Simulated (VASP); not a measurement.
# Si (Fd-3m) in VASP: single point with r2SCAN

Aim: the single point of Si with r2SCAN.

Program: VASP 6.6.1. These are calculated values, not measurements. Logs are shortened: lines on timing, memory, paths and dates and some standing lists are left out, and cuts for length are marked.

## (1) The cell of the first run

The structure is cubic, space group Fd-3m (No. 227). Conventional cell: a = 5.433 Å, b = 5.433 Å, c = 5.433 Å, α = 90.00°, β = 90.00°, γ = 90.00°. Si (site symmetry -43m) has 4 Si at 2.35 Å within 3.1 Å.

## (2) Single point, r2SCAN

Input file POSCAR:

```
Si
1.0
    0.0000000000      2.7167270371      2.7167270371
    2.7167270371      0.0000000000      2.7167270371
    2.7167270371      2.7167270371      0.0000000000
Si
2
Direct
    0.5000000000      0.5000000000      0.5000000000
    0.7500000000      0.7500000000      0.7500000000
```

Input file INCAR.step1:

```
PREC = Accurate
ENCUT = 550
ISMEAR = 0
SIGMA = 0.02
LREAL = F
LASPH = T
NELM = 120
NBANDS = 11
GGA = PE
ALGO = Normal
EDIFF = 1E-5
LWAVE = T
LCHARG = F
GGA_COMPAT = F
```

Input file INCAR.step2:

```
PREC = Accurate
ENCUT = 550
EDIFF = 1E-6
ISMEAR = 0
SIGMA = 0.02
LREAL = F
LASPH = T
NELM = 120
ALGO = Normal
ISIF = 2
LWAVE = F
LCHARG = T
METAGGA = R2SCAN
LMIXTAU = T
LELF = T
LVHAR = T
NBANDS = 11
ISTART = 1
GGA_COMPAT = F
```

Input file KPOINTS:

```
Automatic mesh
0
Gamma
  12 12 12
```

Potentials or basis: VASP PAW PBE potentials, release 64 (Si).

Command:

```console
$ cat potpaw_PBE.64/Si/POTCAR > POTCAR
$ cp INCAR.step1 INCAR
$ mpirun -np 1 vasp_std > vasp.out
$ cp INCAR.step2 INCAR
$ mpirun -np 1 vasp_std > vasp.out
```

OUTCAR:

```text
PREC = Accurate
   ENCUT = 550
   EDIFF = 1E-6
   ISMEAR = 0
   LREAL = F
   LASPH = T
   NELM = 120
   ISIF = 2
   METAGGA = R2SCAN
   ISTART = 1

 ion  position               nearest neighbor table
   1  0.500  0.500  0.500-   2 2.35   2 2.35   2 2.35   2 2.35
   2  0.750  0.750  0.750-   1 2.35   1 2.35   1 2.35   1 2.35

  LATTYP: Found a face centered cubic cell.
 ALAT       =     5.4334540742

  Lattice vectors:

 A1 = (   0.0000000000,   2.7167270371,   2.7167270371)
 A2 = (   2.7167270371,   0.0000000000,   2.7167270371)
 A3 = (   2.7167270371,   2.7167270371,   0.0000000000)

Analysis of symmetry for initial positions (statically):
=====================================================================
 Subroutine PRICEL returns:
 Original cell was already a primitive cell.

 Routine SETGRP: Setting up the symmetry group for a
 face centered cubic supercell.

 Subroutine GETGRP returns: Found 48 space group operations
 (whereof 24 operations were pure point group operations)
 out of a pool of 48 trial point group operations.

The static configuration has the point symmetry T_d .
 The point group associated with its full space group is O_h .

Analysis of symmetry for dynamics (positions and initial velocities):
=====================================================================
 Subroutine PRICEL returns:
 Original cell was already a primitive cell.

 Routine SETGRP: Setting up the symmetry group for a
 face centered cubic supercell.

 Subroutine GETGRP returns: Found 48 space group operations
 (whereof 24 operations were pure point group operations)
 out of a pool of 48 trial point group operations.

The dynamic configuration has the point symmetry T_d .
 The point group associated with its full space group is O_h .

 Subroutine INISYM returns: Found 48 space group operations
 (whereof 24 operations are pure point group operations),
 and found     1 'primitive' translations

----------------------------------------------------------------------------------------

                                     Primitive cell

  volume of cell :      40.1022

  direct lattice vectors                    reciprocal lattice vectors
     0.000000000  2.716727037  2.716727037    -0.184044990  0.184044990  0.184044990
     2.716727037  0.000000000  2.716727037     0.184044990 -0.184044990  0.184044990
     2.716727037  2.716727037  0.000000000     0.184044990  0.184044990 -0.184044990

  length of vectors
     3.842032221  3.842032221  3.842032221     0.318775273  0.318775273  0.318775273

  position of ions in fractional coordinates (direct lattice)
     0.500000000  0.500000000  0.500000000
     0.750000000  0.750000000  0.750000000

  ion indices of the primitive-cell ions
   primitive index   ion index
                 1           1
                 2           2

----------------------------------------------------------------------------------------

 KPOINTS: Automatic mesh

Automatic generation of k-mesh.
 Grid dimensions read from file:
 generate k-points for:   12   12   12

 Generating k-lattice:

  Cartesian coordinates                     Fractional coordinates (reciprocal lattice)
    -0.015337082  0.015337082  0.015337082     0.083333333  0.000000000  0.000000000
     0.015337082 -0.015337082  0.015337082     0.000000000  0.083333333  0.000000000
     0.015337082  0.015337082 -0.015337082     0.000000000  0.000000000  0.083333333

  Length of vectors
     0.026564606  0.026564606  0.026564606

  Shift w.r.t. Gamma in fractional coordinates (k-lattice)
     0.000000000  0.000000000  0.000000000

 Subroutine IBZKPT returns following result:
 ===========================================

 Found     72 irreducible k-points:

 Following reciprocal coordinates:
            Coordinates               Weight
  0.000000  0.000000  0.000000      1.000000
  0.083333  0.000000  0.000000      8.000000
  0.166667  0.000000  0.000000      8.000000
  0.250000  0.000000  0.000000      8.000000
  0.333333  0.000000  0.000000      8.000000
  0.416667  0.000000  0.000000      8.000000
[... 16 lines left out ...]
  0.500000  0.166667  0.000000     24.000000
 -0.416667  0.166667  0.000000     24.000000
 [... further k-points ...]
   k-points           NKPTS =     72   k-points in BZ     NKDIM =     72   number of bands    NBANDS=     11
   number of dos      NEDOS =    301   number of ions     NIONS =      2
   total plane-waves  NPLWV =  27000
   dimension x,y,z NGX =    30 NGY =   30 NGZ =   30
   dimension x,y,z NGXF=    60 NGYF=   60 NGZF=   60
   ions per type =               2
   NGX,Y,Z   is equivalent  to a cutoff of  12.98, 12.98, 12.98 a.u.
   NGXF,Y,Z  is equivalent  to a cutoff of  25.96, 25.96, 25.96 a.u.
 SYSTEM =  unknown system
   PREC   = accura    normal or accurate (medium, high low for compatibility)
   ISTART =      1    job   : 0-new  1-cont  2-samecut
   ICHARG =      0    charge: 1-file 2-atom 10-const
   ISPIN  =      1    spin polarized calculation?
   LNONCOLLINEAR =      F non collinear calculations
   LSORBIT =      F    spin-orbit coupling
   LASPH  =      T    aspherical Exc in radial PAW
   ENCUT  =  550.0 eV  40.42 Ry    6.36 a.u.   7.35  7.35  7.35*2*pi/ulx,y,z
   NELM   =    120;   NELMIN=  2; NELMDL=  0     # of ELM steps
   EDIFF  = 0.1E-05   stopping-criterion for ELM
   LREAL  =      F    real-space projection
   EDIFFG = 0.1E-04   stopping-criterion for IOM
   NSW    =      0    number of steps for IOM
   IBRION =     -1    ionic relax: 0-MD 1-quasi-New 2-CG
   NFREE  =      0    steps in history (QN), initial steepest desc. (CG)
   ISIF   =      2    stress and relaxation
   ISYM   =      2    0-nonsym 1-usesym 2-fastsym
   POTIM  = 0.5000    time-step for ionic-motion
   TEBEG  =    0.0;   TEEND  =   0.0 temperature during run
   PSTRESS=    0.0 pullay stress
   NELECT =       8.0000    total number of electrons
   NUPDOWN=      -1.0000    fix difference up-down
   EMIN   =  10.00;   EMAX   =-10.00  energy-range for DOS
   EFERMI =   0.00;   METHOD = LEGACY
   ISMEAR =     0;   SIGMA  =   0.02  broadening in eV -4-tet -1-fermi 0-gaus
   EFERMI_NEDOS =   21; number of points for ismear=-14 and -15
   IALGO  =     38    algorithm
   IMIX   =      4    mixing-type and parameters
     AMIX     =   0.40;   BMIX     =  1.00
     AMIX_MAG =   1.60;   BMIX_MAG =  1.00
  volume/ion in A,a.u.               =      20.05       135.31
  Fermi-wavevector in a.u.,A,eV,Ry     =   0.956567  1.807650 12.449614  0.915021
  Thomas-Fermi vector in A             =   2.085507
   LORBIT       =      0    0 simple, 1 ext, 2 COOP (PROOUT), +10 PAW based schemes
   METAGGA = R2SCAN    functional components
   LHFCALC =     F    Hartree Fock is set to
   AEXX    =    0.0000 exact exchange contribution
   IVDW    =     0    specifies the selected vdW correction
   LEPSILON=     F    determine dielectric tensor
   LRPA    =     F    only Hartree local field effects (RPA)
 non-spin polarized calculation
 Gauss-broadening in eV      SIGMA  =   0.02
  energy-cutoff  :      550.00
  volume of cell :       40.10
 maximum number of plane-waves:      1211
 NGX is ok and might be reduce to    30

 number of electron       8.0000000 magnetization

 Free energy of the ion-electron system (eV)
  ---------------------------------------------------
  ext. energy  EPLUGINS =         0.00000000
  ---------------------------------------------------
  free energy    TOTEN  =       -17.55004208 eV

  energy without entropy =      -17.55004208  energy(sigma->0) =      -17.55004208

 E-fermi :   5.8492     XC(G=0):  -9.8490

 val. band max:        5.7222410432   @ k =   0.0000   0.0000   0.0000
 cond. band min:       6.4977177128   @ k =   0.4167   0.4167   0.0000
 fundamental gap:      0.7754766696
 Fermi energy:         5.8492379166

 k-point     1 :       0.0000    0.0000    0.0000
  band No.  band energies     occupation
      1      -6.7931      2.00000
      2       5.7222      2.00000
      3       5.7222      2.00000
      4       5.7222      2.00000
      5       8.4801      0.00000
      6       8.4801      0.00000
      7       8.4801      0.00000
      8       9.6928      0.00000
      9      13.8482      0.00000
     10      13.8482      0.00000
     11      14.4193      0.00000

 k-point     2 :       0.0833    0.0000    0.0000
  band No.  band energies     occupation
      1      -6.6974      2.00000
      2       4.8516      2.00000
      3       5.5709      2.00000
      4       5.5709      2.00000
      5       8.5885      0.00000
      6       8.7035      0.00000
      7       8.7035      0.00000
      8      10.3143      0.00000
      9      13.5825      0.00000
     10      13.5825      0.00000
     11      14.8058      0.00000

 k-point     3 :       0.1667    0.0000    0.0000
  band No.  band energies     occupation
      1      -6.4134      2.00000
      2       3.2723      2.00000
      3       5.2467      2.00000
      4       5.2467      2.00000
      5       8.3915      0.00000
      6       9.1658      0.00000
      7       9.1658      0.00000
      8      11.7529      0.00000
      9      13.2190      0.00000
     10      13.2190      0.00000
     11      15.5484      0.00000
[... 267 lines left out ...]
 k-point    23 :       0.5000    0.1667    0.0000
  band No.  band energies     occupation
      1      -4.1754      2.00000
      2      -1.1561      2.00000
      3       2.8424      2.00000
      4       3.8463      2.00000
      5       8.0298      0.00000
      6      10.2088      0.00000
      7      10.6642      0.00000
      8      12.6126      0.00000
      9      15.8058      0.00000
     10      16.8268      0.00000
     11      18.2808      0.00000

 k-point    24 :      -0.4167    0.1667    0.0000
  band No.  band energies     occupation
      1      -4.0554      2.00000
      2      -1.3239      2.00000
      3       2.6174      2.00000
      4       4.0389      2.00000
      5       8.1876      0.00000
      6      10.1573      0.00000
      7      10.4260      0.00000
      8      14.2594      0.00000
      9      14.8963      0.00000
     10      15.0483      0.00000
     11      17.6435      0.00000

 [... further k-points ...]

------------------------ aborting loop because EDIFF is reached ----------------------------------------

  FORCE on cell =-STRESS in cart. coord.  units (eV):
  Direction    XX          YY          ZZ          XY          YZ          ZX
  --------------------------------------------------------------------------------------
  -------------------------------------------------------------------------------------
  Total        0.0858581      0.0858581      0.0858581     -0.0000000      0.0000000      0.0000000
  in kB        3.4302331      3.4302331      3.4302331     -0.0000000      0.0000000      0.0000000
  external PRESSURE =       3.4302331 kB  Pullay stress =       0.0000000 kB

 VOLUME and BASIS-vectors are now :
 -----------------------------------------------------------------------------
  energy-cutoff  :      550.00
  volume of cell :       40.10
      direct lattice vectors                 reciprocal lattice vectors
     0.000000000  2.716727037  2.716727037    -0.184044990  0.184044990  0.184044990
     2.716727037  0.000000000  2.716727037     0.184044990 -0.184044990  0.184044990
     2.716727037  2.716727037  0.000000000     0.184044990  0.184044990 -0.184044990

 POSITION                                       TOTAL-FORCE (eV/Angst)
 -----------------------------------------------------------------------------------
      2.71673      2.71673      2.71673        -0.000000     -0.000000     -0.000000
      4.07509      4.07509      4.07509         0.000000      0.000000      0.000000
 -----------------------------------------------------------------------------------
    total drift:                                0.000000     -0.000000     -0.000000

  FREE ENERGIE OF THE ION-ELECTRON SYSTEM (eV)
  ---------------------------------------------------
  free  energy   TOTEN  =       -17.5500420834 eV

  energy  without entropy=      -17.5500420834  energy(sigma->0) =      -17.55004208
```

Run time: 1.8 min. Hardware: 1 thread of Intel Xeon 8481C, shared host; peak memory 0.17 GiB.

What came out:

```
Free energy            : -17.5500 eV
Pressure               : 0.3 GPa
Band gap on the k mesh : 0.78 eV (least direct gap 2.76 eV)
```

Levels at points of the mesh, in eV from the valence-band top:
```
           k point  band 1  band 2  band 3  band 4  band 5  band 6  band 7  band 8  band 9
(0.00, 0.00, 0.00)  -12.52    0.00    0.00    0.00    2.76    2.76    2.76    3.97    8.13
(0.50, 0.00, 0.00)  -10.07   -7.26   -1.27   -1.27    1.88    3.59    3.59    8.34   11.16
(0.50, 0.50, 0.00)   -8.15   -8.15   -3.01   -3.01    0.92    0.92   10.87   10.87   11.62
```

Caveat: the PAW data sets were made with another functional, which shifts forces and pressure a little. A k mesh can miss the band edges.
